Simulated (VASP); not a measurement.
## Hf7GeO15 (a cell with a defect): single point with PBE

The system is Hf7GeO15 (a cell with a defect).

```xyz
23
Lattice="0.0000 5.0697 5.1017 5.2943 0.0000 5.1017 5.2943 5.0697 0.0000" Properties=species:S:1:pos:R:3 pbc="T T T"
Hf    0.1032    1.3537    1.2329
Hf    7.7620    6.4042    3.8357
Hf    7.7774    6.4763    8.9368
Hf    2.9051    3.5800    1.1705
Hf    2.7417    3.6644    6.3095
Hf    5.0281    3.8464    3.8714
Hf   10.4803    8.8322    8.8811
Ge    5.2087    6.3301    6.3193
O     1.7389    0.1625    2.1379
O     4.5776    4.7951    7.0476
O     6.0595    5.4603    4.8406
O     6.0438    5.4802    9.5926
O     3.9569    2.3281    2.4749
O     9.1670    7.4928    7.6324
O     4.0810    2.3886    5.0272
O     4.1124    7.3894    5.1182
O     6.7598    2.8435    4.8083
O     6.7809    7.9808    4.8126
O     1.2630    2.7920    2.2942
O     6.6703    7.0452    7.2025
O     4.3252    4.8585    2.0711
O     8.7338    4.7598    4.5894
O     3.3968    4.8054    4.5681
```

* Program: VASP 6.6.1
* Task: single point
* Functional: PBE
* Potentials or basis: VASP PAW PBE potentials, release 64 (Hf_pv, Ge_d, O)
* Cutoff: 520 eV
* k mesh: 1 × 1 × 1
* Occupations: fermi-dirac, width 0.01 eV
* Spin: no spin polarisation

```yaml
Largest_force: 0.173 eV/Å
```

Forces in eV/Å, atoms in the order of the input:
```
Hf  -0.021  0.009 -0.023
Hf  -0.008 -0.012  0.043
Hf  -0.034  0.054  0.044
Hf   0.109 -0.101 -0.073
Hf   0.073 -0.026 -0.066
Hf  -0.123  0.023  0.118
Hf  -0.022  0.017  0.009
Ge  -0.003 -0.024 -0.015
O    0.008  0.006 -0.010
O   -0.046 -0.103  0.074
O    0.032 -0.038 -0.119
O    0.021 -0.012  0.010
O   -0.109  0.099  0.030
O   -0.028  0.037  0.008
O    0.018  0.052  0.030
O   -0.104  0.119 -0.043
O    0.050 -0.051 -0.014
O    0.029 -0.012 -0.027
O   -0.001 -0.031 -0.028
O    0.112  0.029  0.090
O    0.021 -0.022 -0.014
O   -0.007 -0.008  0.005
O    0.033 -0.006 -0.029
```

Levels at points of the mesh, in eV from the Fermi level:
```csv
k point,band 82,band 83,band 84,band 85,band 86,band 87,band 88,band 89,band 90,band 91
"(0.00, 0.00, 0.00)",-1.09,-0.84,-0.71,-0.36,-0.30,3.01,3.58,4.00,4.22,4.36
```

Run time: 45 s on 1 thread of Intel(R) Xeon(R) 6975P-C (Granite Rapids), with other jobs on the host, peak memory 0.39 GiB.

Caveat: the k points lie up to 1.06 Å⁻¹ apart; the cell carries a net charge on a neutralising background, which shifts energy and pressure; the cell is charged against a uniform background, so pressure and absolute levels hang on convention; spin-orbit coupling is left out, which moves the levels of the heavy elements.
